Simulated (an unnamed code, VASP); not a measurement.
## Ru in VASP and in the unnamed code

POSCAR

```
Ru
1.0
    2.7078263400      0.0000000000      0.0000000000
   -1.3539131700      2.3450464000      0.0000000000
    0.0000000000      0.0000000000      4.2681017800
Ru
2
Direct
    0.3333333300      0.6666666700      0.2500000000
    0.6666666700      0.3333333300      0.7500000000
```

File INCAR.step1:

```
SYSTEM = Ru
PREC     = Accurate       ! precision mode
ENCUT    = 600            ! plane-wave cutoff, eV
ISMEAR   = 0              ! smearing method
SIGMA    = 0.1            ! smearing width, eV
LREAL    = .False.        ! projectors in reciprocal space
LASPH    = .True.         ! aspherical terms in the spheres
NELM     = 100            ! most SCF steps
GGA      = PE             ! functional
ALGO     = Normal         ! electronic algorithm
EDIFF    = 1E-4           ! SCF threshold, eV
LWAVE    = .True.         ! write WAVECAR
LCHARG   = .False.        ! write CHGCAR
```

INCAR.step2

```
SYSTEM = Ru
PREC     = Accurate       ! precision mode
ENCUT    = 600            ! plane-wave cutoff, eV
EDIFF    = 1E-6           ! SCF threshold, eV
ISMEAR   = 0              ! smearing method
SIGMA    = 0.1            ! smearing width, eV
LREAL    = .False.        ! projectors in reciprocal space
LASPH    = .True.         ! aspherical terms in the spheres
NELM     = 100            ! most SCF steps
ALGO     = Normal         ! electronic algorithm
ISIF     = 3              ! what is computed and relaxed
LWAVE    = .False.        ! write WAVECAR
LCHARG   = .False.        ! write CHGCAR
METAGGA  = R2SCAN         ! meta-GGA
LMIXTAU  = .True.       
IBRION   = 2              ! ionic algorithm
NSW      = 100            ! ionic steps
EDIFFG   = -0.002         ! ionic threshold
ISTART   = 1
```

File KPOINTS:

```
Automatic mesh
0
Gamma
  15 15 8
  0 0 0
```

Input for the unnamed code:

```yaml
crystal:
  lattice:
    - [2.70782634, 0.0, 0.0]
    - [-1.35391317, 2.3450464, 0.0]
    - [0.0, 0.0, 4.26810178]
  atoms:
    - { symbol: Ru, position: [0.33333333, 0.66666667, 0.25] }
    - { symbol: Ru, position: [0.66666667, 0.33333333, 0.75] }
basis:
  ecutwfc: 500
kpoints:
  mp_grid: { grid: [15, 15, 8] }
hamiltonian:
  xc: r2scan
  pseudopotentials: { kind: paw, paw: { folder: soft_1 } }
scf:
  occupations: { method: gaussian, width: 0.1 }
output:
  forces: true
  stress: true
  eigenvalues: true
  write_density: true
  write_potential: true
  elf: true
  volumetric_format: npy
relax:
  adjacent_minimum: "off"
  f_tol: 0.002
  max_steps: 80
  cell: { stress_tol: 0.02 }
```

Alike in both runs: task relaxation of cell and atoms; functional r2SCAN; k mesh 15 × 15 × 8; occupations gaussian, width 0.1 eV; no spin polarisation.

|  | VASP | unnamed code |
| --- | --- | --- |
| version | VASP 6.6.1 | unnamed code |
| potentials or method | VASP PAW PBE potentials, release 64 (Ru_pv) | scalar-relativistic, plane waves, PAW |
| plane-wave cutoff (eV) | 600 | 500 |
| valence electrons in the cell | 28 | 32 |

|  | VASP | unnamed code | unnamed code less VASP |
| --- | --- | --- | --- |
| gap on the k mesh at the Fermi level, each at its own relaxed structure (eV) | none | none | - |
| relaxed volume (Å³/atom) | 13.55 | 13.51 | -0.042 |
| relaxed length of the cell vector where the two differ most in proportion (Å) | 4.272 | 4.267 | -0.0050 |

VASP's potentials were made for PBE, not for r2SCAN. A gap of «none» marks a metal or a gap that the smearing closes. VASP's potentials hold 28 valence electrons a cell and the unnamed code's 32, so a difference there can come from the potentials and not from the codes.

How long it took:

|  | VASP | unnamed code |
| --- | --- | --- |
| wall time | not given | 5.9 s |
| run on | 1 core | 4 threads |
| processor | AMD EPYC 7571 | Intel Xeon Platinum 8488C (Sapphire Rapids) |
| launch command | `mpirun -np 1 vasp_std > vasp.out` | `dft run input.yaml --threads 4 --pin off --max-ram 10240MiB --backend cpu --events-out ev --progress --plain --runs-dir out` |

Each time is that of a single run on a host shared with other jobs, which can slow it. The unnamed code's time covers its whole relaxation, of 4 steps. The unnamed code was a development build.
